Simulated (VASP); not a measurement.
# TiH (P1) in VASP: further runs, part 2 of 2

VASP 6.6.1. Earlier steps stand in the parts before.

## 4. Single point, r2SCAN

File POSCAR:

```
TiH
1.0
    2.9474900000      0.0000000000      0.0000000000
    0.0000000000      2.9474900000      0.0000000000
    0.0000000000      0.0000000000      4.5681400000
Ti H
2 2
Direct
    0.5087100000      0.0064800000      0.5039543701
    0.9923500000      0.4862000000      0.0004100000
    0.0146500000      0.0155100000      0.2485000000
    0.0030900000      0.0058600000      0.7455500000
```

File INCAR.step1:

```
SYSTEM = TiH
  PREC = Accurate
  ENCUT = 520
  ISMEAR = -1
  SIGMA = 0.1
  LREAL = .FALSE.
  LASPH = .TRUE.
  NELM = 100
  NBANDS = 21
  GGA = PE
  ALGO = Normal
  EDIFF = 1E-4
  LWAVE = .TRUE.
  LCHARG = .FALSE.
```

File INCAR.step2:

```
SYSTEM = TiH
  PREC = Accurate
  ENCUT = 520
  EDIFF = 1E-6
  ISMEAR = -1
  SIGMA = 0.1
  LREAL = .FALSE.
  LASPH = .TRUE.
  NELM = 100
  ALGO = Normal
  ISIF = 2
  LWAVE = .FALSE.
  LCHARG = .TRUE.
  METAGGA = R2SCAN
  LMIXTAU = .TRUE.
  LELF = .TRUE.
  LVHAR = .TRUE.
  NBANDS = 21
  ISTART = 1
```

File KPOINTS:

```
regular mesh
0
G
  5 5 4
  0 0 0
```

On the command line:

```console
$ cat potpaw_PBE.64/Ti_sv/POTCAR potpaw_PBE.64/H/POTCAR > POTCAR
$ cp INCAR.step1 INCAR
$ mpirun -np 1 vasp_std > vasp.out
$ cp INCAR.step2 INCAR
$ mpirun -np 1 vasp_std > vasp.out
```

It took 1.7 min on 1 thread of Intel Xeon Platinum 8124M at 3.00GHz (Skylake/Cascade Lake), shared host; peak memory 0.18 GiB.

The run converged. Its results:

* Free energy: -34.4926 eV
* Pressure: 0.4 GPa
* Largest force: 0.856 eV/Å
* Band gap on the k mesh: zero (bands 13 and 14 overlap by 0.67 eV)

Forces in eV/Å, atoms in the order of the input:
```
Ti  -0.111 -0.086 -0.236
Ti   0.198  0.826 -0.110
H   -0.155 -0.484  0.167
H    0.068 -0.256  0.179
```

Stress tensor (GPa, compression positive):
```
 0.64 -0.11  0.88
-0.11  0.51 -0.83
 0.88 -0.83 -0.08
```

Levels at points of the mesh, in eV from the Fermi level:
| k point | band 9 | band 10 | band 11 | band 12 | band 13 | band 14 | band 15 | band 16 | band 17 | band 18 |
| --- | --- | --- | --- | --- | --- | --- | --- | --- | --- | --- |
| (0.00, 0.00, 0.00) | -9.72 | -4.34 | -2.79 | -2.55 | 0.08 | 0.71 | 0.73 | 1.76 | 2.62 | 3.25 |
| (0.00, 0.00, 0.50) | -7.85 | -7.77 | -1.45 | -1.39 | 0.04 | 0.16 | 1.56 | 1.59 | 1.91 | 1.92 |

Caveat: the k points lie up to 0.43 Å⁻¹ apart, too coarse for converged energies and pressures of a metal; the PAW data sets were made with another functional, which shifts forces and pressure a little.

## 5. Single point, r2SCAN

POSCAR, as its differences from that of step 4:

```diff
@@ -8,3 +8,3 @@
 Direct
-    0.5087100000      0.0064800000      0.5039543701
+    0.5087100000      0.0064800000      0.5083325196
     0.9923500000      0.4862000000      0.0004100000
```

File INCAR.step1:

```
SYSTEM = TiH
PREC = Accurate
ENCUT = 520
ISMEAR = -1
SIGMA = 0.1
LREAL = .FALSE.
LASPH = .TRUE.
NELM = 100
NBANDS = 21
GGA = PE
ALGO = Normal
EDIFF = 1E-4
LWAVE = .TRUE.
LCHARG = .FALSE.
```

File INCAR.step2:

```
SYSTEM = TiH
PREC = Accurate
ENCUT = 520
EDIFF = 1E-7
ISMEAR = -1
SIGMA = 0.1
LREAL = .FALSE.
LASPH = .TRUE.
NELM = 100
ALGO = Normal
ISIF = 2
LWAVE = .FALSE.
LCHARG = .FALSE.
METAGGA = R2SCAN
LMIXTAU = .TRUE.
NBANDS = 21
ISTART = 1
```

KPOINTS is that of step 4.

On the command line:

```console
$ cat potpaw_PBE.64/Ti_sv/POTCAR potpaw_PBE.64/H/POTCAR > POTCAR
$ cp INCAR.step1 INCAR
$ mpirun -np 1 vasp_std > vasp.out
$ cp INCAR.step2 INCAR
$ mpirun -np 1 vasp_std > vasp.out
```

It took 2 min on 1 thread of Intel Xeon Platinum 8124M at 3.00GHz (Skylake/Cascade Lake), shared host; peak memory 0.18 GiB.

The run converged. Its results:

```
Free energy            : -34.4862 eV
Pressure               : 0.5 GPa
Largest force          : 0.851 eV/Å
Band gap on the k mesh : zero (bands 13 and 14 overlap by 0.65 eV)
```

Forces on the atoms (eV/Å):
```
Ti  -0.126 -0.084 -0.405
Ti   0.199  0.825 -0.069
H   -0.149 -0.485  0.229
H    0.076 -0.256  0.245
```

Stress tensor (GPa, compression positive):
```
 0.79 -0.11  0.90
-0.11  0.54 -0.81
 0.90 -0.81  0.02
```

Levels at points of the mesh, in eV from the Fermi level:
| k point | band 11 | band 12 | band 13 | band 14 | band 15 | band 16 |
| --- | --- | --- | --- | --- | --- | --- |
| (0.00, 0.00, 0.00) | -2.79 | -2.55 | 0.08 | 0.71 | 0.73 | 1.76 |
| (0.00, 0.00, 0.50) | -1.49 | -1.35 | -0.03 | 0.23 | 1.56 | 1.58 |

Caveat: the k points lie up to 0.43 Å⁻¹ apart, too coarse for converged energies and pressures of a metal; the PAW data sets were made with another functional, which shifts forces and pressure a little.

## 6. Single point, r2SCAN

POSCAR, as its differences from that of step 5:

```diff
@@ -8,3 +8,3 @@
 Direct
-    0.5087100000      0.0064800000      0.5083325196
+    0.5087100000      0.0064800000      0.5013274804
     0.9923500000      0.4862000000      0.0004100000
```

File INCAR.step1:

```
SYSTEM = TiH
ALGO     = Normal         ! electronic algorithm
EDIFF    = 1E-4           ! SCF threshold, eV
ENCUT    = 520            ! plane-wave cutoff, eV
GGA      = PE             ! functional
ISMEAR   = -1             ! smearing method
LASPH    = .TRUE.         ! aspherical terms in the spheres
LCHARG   = .FALSE.        ! write CHGCAR
LREAL    = .FALSE.        ! projectors in reciprocal space
LWAVE    = .TRUE.         ! write WAVECAR
NBANDS   = 21             ! bands
NELM     = 100            ! most SCF steps
PREC     = Accurate       ! precision mode
SIGMA    = 0.1            ! smearing width, eV
```

File INCAR.step2:

```
SYSTEM = TiH
ALGO     = Normal         ! electronic algorithm
EDIFF    = 1E-6           ! SCF threshold, eV
ENCUT    = 520            ! plane-wave cutoff, eV
ISIF     = 2              ! what is computed and relaxed
ISMEAR   = -1             ! smearing method
ISTART   = 1            
LASPH    = .TRUE.         ! aspherical terms in the spheres
LCHARG   = .TRUE.         ! write CHGCAR
LELF     = .TRUE.         ! ELF
LMIXTAU  = .TRUE.       
LREAL    = .FALSE.        ! projectors in reciprocal space
LVHAR    = .TRUE.       
LWAVE    = .FALSE.        ! write WAVECAR
METAGGA  = R2SCAN         ! meta-GGA
NBANDS   = 21             ! bands
NELM     = 100            ! most SCF steps
PREC     = Accurate       ! precision mode
SIGMA    = 0.1            ! smearing width, eV
```

File KPOINTS:

```
k-points
0
G
  5 5 4
  0 0 0
```

Potentials or basis: VASP PAW PBE potentials, release 64 (Ti_sv, H).

On the command line:

```console
$ cat potpaw_PBE.64/Ti_sv/POTCAR potpaw_PBE.64/H/POTCAR > POTCAR
$ cp INCAR.step1 INCAR
$ mpirun -np 1 vasp_std > vasp.out
$ cp INCAR.step2 INCAR
$ mpirun -np 1 vasp_std > vasp.out
```

It took 1.9 min on 1 thread of Intel Xeon Platinum 8124M at 3.00GHz (Skylake/Cascade Lake), shared host; peak memory 0.18 GiB.

It converged, with:

```yaml
Free_energy: -34.4948 eV
Pressure: 0.4 GPa
Largest_force: 0.860 eV/Å
Band_gap_on_the_k_mesh: zero (bands 13 and 14 overlap by 0.69 eV)
```

Forces in eV/Å, atoms in the order of the input:
```
Ti  -0.102 -0.087 -0.136
Ti   0.198  0.826 -0.133
H   -0.158 -0.483  0.129
H    0.063 -0.256  0.139
```

Stress tensor (GPa, compression positive):
```
 0.62 -0.11  0.87
-0.11  0.53 -0.83
 0.87 -0.83 -0.08
```

Levels at points of the mesh, in eV from the Fermi level:
```csv
k point,band 9,band 10,band 11,band 12,band 13,band 14,band 15,band 16,band 17,band 18
"(0.00, 0.00, 0.00)",-9.72,-4.34,-2.79,-2.55,0.08,0.71,0.73,1.76,2.62,3.25
"(0.00, 0.00, 0.50)",-7.84,-7.78,-1.43,-1.40,0.08,0.12,1.56,1.59,1.91,1.92
```

Caveat: the k points lie up to 0.43 Å⁻¹ apart, too coarse for converged energies and pressures of a metal; the PAW data sets were made with another functional, which shifts forces and pressure a little.

## 7. Summary

| cell | gap on the mesh (eV) | pressure (GPa) | largest force (eV/Å) |
| --- | --- | --- | --- |
| as given, atomic positions A | none | 0.4 | 0.86 |
| as given, atomic positions B | none | 0.4 | 0.85 |
| as given, atomic positions C | none | 0.4 | 0.86 |
| as given, atomic positions D | none | 0.5 | 0.85 |
| as given, atomic positions E | none | 0.4 | 0.86 |

Alike in all rows: task single point; level r2SCAN; potentials or basis VASP PAW PBE potentials, release 64 (Ti_sv, H); no spin polarisation; k mesh 5 × 5 × 4; cutoff (eV) 520; smearing fermi-dirac 0.1 eV.

Caveats: all runs use coarse meshes; the PAW data sets were made with another functional, which shifts forces and pressure a little.

Absolute energies hang on the potentials; compare differences alone.
